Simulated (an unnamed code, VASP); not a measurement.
# One calculation of P, two programs

File INCAR:

```
ALGO = Normal
EDIFF = 1E-6
ENCUT = 520
GGA = PS
ISIF = 2
ISMEAR = 0
IVDW = 12
LASPH = True
LCHARG = True
LELF = True
LREAL = False
LVHAR = True
LWAVE = False
NBANDS = 30
NELM = 60
PREC = Accurate
SIGMA = 0.15
```

The input KPOINTS:

```
k-points
0
Gamma
  12 12 12
```

POSCAR

```
P
1.0
   -3.3933973681     -1.9591788840      2.7775152918
    3.3933973681     -1.9591788840      2.7775152918
    0.0000000000      3.9183577679      2.7775152918
P
8
Direct
    0.2472949350      0.2472949350      0.2472949350
    0.7412943680      0.7412943680      0.2412943680
    0.7412943680      0.2412943680      0.7412943680
    0.2412943680      0.7412943680      0.7412943680
    0.7587056320      0.7587056320      0.7587056320
    0.2587056320      0.2587056320      0.7587056320
    0.2587056320      0.7587056320      0.2587056320
    0.7587056320      0.2587056320      0.2587056320
```

Input for the unnamed code:

```yaml
crystal:
  lattice:
    - [-3.3933973681, -1.959178884, 2.7775152918]
    - [3.3933973681, -1.959178884, 2.7775152918]
    - [0.0, 3.9183577679, 2.7775152918]
  atoms:
    - { symbol: P, position: [0.247294935, 0.247294935, 0.247294935] }
    - { symbol: P, position: [0.741294368, 0.741294368, 0.241294368] }
    - { symbol: P, position: [0.741294368, 0.241294368, 0.741294368] }
    - { symbol: P, position: [0.241294368, 0.741294368, 0.741294368] }
    - { symbol: P, position: [0.758705632, 0.758705632, 0.758705632] }
    - { symbol: P, position: [0.258705632, 0.258705632, 0.758705632] }
    - { symbol: P, position: [0.258705632, 0.758705632, 0.258705632] }
    - { symbol: P, position: [0.758705632, 0.258705632, 0.258705632] }
basis:
  ecutwfc: 420
kpoints:
  mp_grid: { grid: [12, 12, 12] }
hamiltonian:
  xc: pbesol
  dispersion: d3bj
scf:
  occupations: { method: gaussian, width: 0.15 }
output:
  forces: true
  stress: true
  eigenvalues: true
```

Alike in both runs: task single point; functional PBEsol; dispersion D3(BJ); k mesh 12 × 12 × 12; occupations gaussian, width 0.15 eV; no spin polarisation.

|  | VASP | unnamed code |
| --- | --- | --- |
| version | VASP 6.6.1 | unnamed code |
| potentials or method | VASP PAW PBE potentials, release 64 (P) | scalar-relativistic, plane waves, PAW |
| plane-wave cutoff (eV) | 520 | 420 |
| valence electrons in the cell | 40 | 40 |

|  | VASP | unnamed code | unnamed code less VASP |
| --- | --- | --- | --- |
| gap on the k mesh at the Fermi level (eV) | none | none | - |
| pressure (GPa) | -0.2 | -0.3 | -0.10 |
| traceless stress, the component that is largest in VASP (GPa) | -0.34 | -0.35 | -0.015 |
| rms of the force components (eV/Å) | 0.074 | 0.069 | -0.0051 |

VASP's potentials were made for PBE, not for PBEsol. Atom by atom the forces differ by 0.012 eV/Å (rms over components). A gap of «none» marks a metal or a gap that the smearing closes.

Cost of the runs:

|  | unnamed code | VASP |
| --- | --- | --- |
| wall time | 16 s | not given |
| run on | 1 thread | 1 core |
| processor | AMD EPYC 9R45 (Zen 5) | Intel Xeon 8259CL |
| launch command | `dft run input.yaml --threads 1 --pin off --max-ram 2560MiB --backend cpu --events-out ev --progress --plain --runs-dir out` | `mpirun -np 1 vasp_std > vasp.out` |

Each time is that of a single run on a shared host, so it is rough. A run may also have computed things that aren't shown. The unnamed code was a development build.
